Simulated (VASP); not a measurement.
# Cl (Pm-3m) in VASP: single point with PBEsol

Aim: the single point of Cl with PBEsol.

Program: VASP 6.6.1. These are calculated values, not measurements. Logs are shortened: lines on timing, memory, paths and dates and some standing lists are left out, and cuts for length are marked.

### Step 1. The cell of the first run

Symmetry: Pm-3m, No. 221, cubic system. Conventional cell: a = 3.908 Å, b = 3.908 Å, c = 3.908 Å, α = 90.00°, β = 90.00°, γ = 90.00°. Within 5.1 Å of Cl (site symmetry m-3m) lie 6 Cl at 3.91 Å.

### Step 2. Single point, PBEsol

INCAR reads:

```
  PREC = Accurate
  ENCUT = 500
  EDIFF = 1E-6
  ISMEAR = 1
  SIGMA = 0.15
  LREAL = F
  LASPH = T
  NELM = 120
  ALGO = Normal
  ISIF = 2
  LWAVE = F
  LCHARG = F
  GGA = PS
  NBANDS = 10
  GGA_COMPAT = F
```

KPOINTS reads:

```
regular mesh
0
Gamma
  6 6 6
```

POSCAR reads:

```
Cl
1.0
    3.9083370000      0.0000000000      0.0000000000
    0.0000000000      3.9083370000      0.0000000000
    0.0000000000      0.0000000000      3.9083370000
Cl
1
Direct
    0.0000000000      0.0000000000      0.0000000000
```

Potentials or basis: VASP PAW PBE potentials, release 64 (Cl).

Started as:

```sh
> cat potpaw_PBE.64/Cl/POTCAR > POTCAR
> mpirun -np 1 vasp_std > vasp.out
```

OUTCAR:

```text
PREC = Accurate
   ENCUT = 500
   EDIFF = 1E-6
   ISMEAR = 1
   LREAL = F
   LASPH = T
   NELM = 120
   ISIF = 2
   GGA = PS

 ion  position               nearest neighbor table
   1  0.000  0.000  0.000-

  LATTYP: Found a simple cubic cell.
 ALAT       =     3.9083370000

  Lattice vectors:

 A1 = (   3.9083370000,   0.0000000000,   0.0000000000)
 A2 = (   0.0000000000,   3.9083370000,   0.0000000000)
 A3 = (   0.0000000000,   0.0000000000,   3.9083370000)

Analysis of symmetry for initial positions (statically):
=====================================================================
 Subroutine PRICEL returns:
 Original cell was already a primitive cell.

 Routine SETGRP: Setting up the symmetry group for a
 simple cubic supercell.

 Subroutine GETGRP returns: Found 48 space group operations
 (whereof 48 operations were pure point group operations)
 out of a pool of 48 trial point group operations.

The static configuration has the point symmetry O_h .

Analysis of symmetry for dynamics (positions and initial velocities):
=====================================================================
 Subroutine PRICEL returns:
 Original cell was already a primitive cell.

 Routine SETGRP: Setting up the symmetry group for a
 simple cubic supercell.

 Subroutine GETGRP returns: Found 48 space group operations
 (whereof 48 operations were pure point group operations)
 out of a pool of 48 trial point group operations.

The dynamic configuration has the point symmetry O_h .

 Subroutine INISYM returns: Found 48 space group operations
 (whereof 48 operations are pure point group operations),
 and found     1 'primitive' translations

----------------------------------------------------------------------------------------

                                     Primitive cell

  volume of cell :      59.7002

  direct lattice vectors                    reciprocal lattice vectors
     3.908337000  0.000000000  0.000000000     0.255863299  0.000000000  0.000000000
     0.000000000  3.908337000  0.000000000     0.000000000  0.255863299  0.000000000
     0.000000000  0.000000000  3.908337000     0.000000000  0.000000000  0.255863299

  length of vectors
     3.908337000  3.908337000  3.908337000     0.255863299  0.255863299  0.255863299

  position of ions in fractional coordinates (direct lattice)
     0.000000000  0.000000000  0.000000000

  ion indices of the primitive-cell ions
[... 73 lines left out ...]
   IBRION =     -1    ionic relax: 0-MD 1-quasi-New 2-CG
   NFREE  =      0    steps in history (QN), initial steepest desc. (CG)
   ISIF   =      2    stress and relaxation
   ISYM   =      2    0-nonsym 1-usesym 2-fastsym
   POTIM  = 0.5000    time-step for ionic-motion
   TEBEG  =    0.0;   TEEND  =   0.0 temperature during run
   PSTRESS=    0.0 pullay stress
   NELECT =       7.0000    total number of electrons
   NUPDOWN=      -1.0000    fix difference up-down
   EMIN   =  10.00;   EMAX   =-10.00  energy-range for DOS
   EFERMI =   0.00;   METHOD = LEGACY
   ISMEAR =     1;   SIGMA  =   0.15  broadening in eV -4-tet -1-fermi 0-gaus
   EFERMI_NEDOS =   21; number of points for ismear=-14 and -15
   IALGO  =     38    algorithm
   IMIX   =      4    mixing-type and parameters
     AMIX     =   0.40;   BMIX     =  1.00
     AMIX_MAG =   1.60;   BMIX_MAG =  1.00
  volume/ion in A,a.u.               =      59.70       402.88
  Fermi-wavevector in a.u.,A,eV,Ry     =   0.801276  1.514192  8.735530  0.642043
  Thomas-Fermi vector in A             =   1.908732
   LORBIT       =      0    0 simple, 1 ext, 2 COOP (PROOUT), +10 PAW based schemes
   GGA     = PS    functional components
   LHFCALC =     F    Hartree Fock is set to
   AEXX    =    0.0000 exact exchange contribution
   IVDW    =     0    specifies the selected vdW correction
   LEPSILON=     F    determine dielectric tensor
   LRPA    =     F    only Hartree local field effects (RPA)
 non-spin polarized calculation
 Methfessel and Paxton  Order N= 1 SIGMA  =   0.15
  energy-cutoff  :      500.00
  volume of cell :       59.70
 maximum number of plane-waves:      1568
 NGX is ok and might be reduce to    30

 number of electron       6.9999998 magnetization

 Free energy of the ion-electron system (eV)
  ---------------------------------------------------
  ext. energy  EPLUGINS =         0.00000000
  ---------------------------------------------------
  free energy    TOTEN  =        -0.44020863 eV

  energy without entropy =       -0.43749247  energy(sigma->0) =       -0.43930325

 E-fermi :  -5.2297     XC(G=0):  -5.2511

 val. band max:       -5.2533164258   @ k =   0.5000   0.5000   0.1667
 cond. band min:      -5.2195081063   @ k =   0.0000   0.0000   0.0000
 fundamental gap:      0.0338083196
 Fermi energy:        -5.2297425970

 k-point     1 :       0.0000    0.0000    0.0000
  band No.  band energies     occupation
      1     -17.7641      2.00000
      2      -5.2195      0.88481
      3      -5.2195      0.88481
      4      -5.2195      0.88481
      5       1.8139      0.00000
      6       6.2749      0.00000
      7       6.2749      0.00000
      8      11.4869      0.00000
      9      11.4871      0.00000
     10      11.4885      0.00000
[... 235 lines left out ...]
 k-point    20 :       0.5000    0.5000    0.5000
  band No.  band energies     occupation
      1     -17.5129      2.00000
      2      -5.7919      2.00000
      3      -5.7919      2.00000
      4      -5.7919      2.00000
      5       5.5078      0.00000
      6       5.5078      0.00000
      7       5.5078      0.00000
      8       8.1115      0.00000
      9      10.8493      0.00000
     10      10.8493      0.00000

------------------------ aborting loop because EDIFF is reached ----------------------------------------

  FORCE on cell =-STRESS in cart. coord.  units (eV):
  Direction    XX          YY          ZZ          XY          YZ          ZX
  --------------------------------------------------------------------------------------
  -------------------------------------------------------------------------------------
  Total       -0.8220279     -0.8220279     -0.8220279     -0.0000000      0.0000000      0.0000000
  in kB      -22.0607923    -22.0607923    -22.0607923     -0.0000000      0.0000000      0.0000000
  external PRESSURE =     -22.0607923 kB  Pullay stress =       0.0000000 kB

 VOLUME and BASIS-vectors are now :
 -----------------------------------------------------------------------------
  energy-cutoff  :      500.00
  volume of cell :       59.70
      direct lattice vectors                 reciprocal lattice vectors
     3.908337000  0.000000000  0.000000000     0.255863299  0.000000000  0.000000000
     0.000000000  3.908337000  0.000000000     0.000000000  0.255863299  0.000000000
     0.000000000  0.000000000  3.908337000     0.000000000  0.000000000  0.255863299

 POSITION                                       TOTAL-FORCE (eV/Angst)
 -----------------------------------------------------------------------------------
      0.00000      0.00000      0.00000         0.000000      0.000000      0.000000
 -----------------------------------------------------------------------------------
    total drift:                                0.000000      0.000000     -0.000000

  FREE ENERGIE OF THE ION-ELECTRON SYSTEM (eV)
  ---------------------------------------------------
  free  energy   TOTEN  =        -0.4402086331 eV

  energy  without entropy=       -0.4374924711  energy(sigma->0) =       -0.43930325
```

OSZICAR:

```text
N       E                     dE             d eps       ncg     rms          rms(c)
DAV:   1     0.305729369459E+02    0.30573E+02   -0.20871E+03   400   0.435E+02
DAV:   2     0.154669242225E+01   -0.29026E+02   -0.28325E+02   526   0.896E+01
DAV:   3    -0.428395210182E+00   -0.19751E+01   -0.18987E+01   484   0.256E+01
DAV:   4    -0.444475347987E+00   -0.16080E-01   -0.16048E-01   542   0.284E+00
DAV:   5    -0.444556207759E+00   -0.80860E-04   -0.80857E-04   516   0.188E-01    0.597E-01
DAV:   6    -0.440606118065E+00    0.39501E-02   -0.82892E-03   496   0.401E-01    0.435E-01
DAV:   7    -0.440129044059E+00    0.47707E-03   -0.38145E-03   532   0.278E-01    0.215E-01
DAV:   8    -0.440204890012E+00   -0.75846E-04   -0.83702E-05   448   0.621E-02    0.173E-02
DAV:   9    -0.440206360384E+00   -0.14704E-05   -0.66924E-07   504   0.607E-03    0.367E-03
DAV:  10    -0.440208554894E+00   -0.21945E-05   -0.21675E-06   448   0.107E-02    0.873E-04
DAV:  11    -0.440208633121E+00   -0.78227E-07   -0.33320E-08   370   0.123E-03
   1 F= -.44020863E+00 E0= -.43930325E+00  d E =-.271616E-02
```

Run time: 9.1 s. Hardware: 1 thread of Intel Xeon 8481C, shared host; peak memory 0.16 GiB.

Results:

- Free energy: -0.4402 eV
- Pressure: -2.2 GPa
- Band gap on the k mesh: zero (an odd number of electrons rules out a gap without spin polarisation)

Levels at points of the mesh, in eV from the Fermi level:
```
           k point  band 1  band 2  band 3  band 4  band 5  band 6
(0.00, 0.00, 0.00)  -12.53    0.01    0.01    0.01    7.04   11.50
(0.50, 0.00, 0.00)  -12.45   -0.88    0.10    0.10    9.47   10.19
(0.50, 0.50, 0.00)  -12.36   -0.71   -0.71    0.18    9.37   11.75
(0.50, 0.50, 0.50)  -12.28   -0.56   -0.56   -0.56   10.74   10.74
```

Caveat: the nearest neighbours stand farther apart than a usual bond; the PAW data sets were made with another functional, which shifts forces and pressure a little; an odd number of electrons without spin polarisation forces a metal; a magnetic or distorted state may lie lower.

The gap in the log of VASP goes by the Fermi energy; the results here count the filled bands.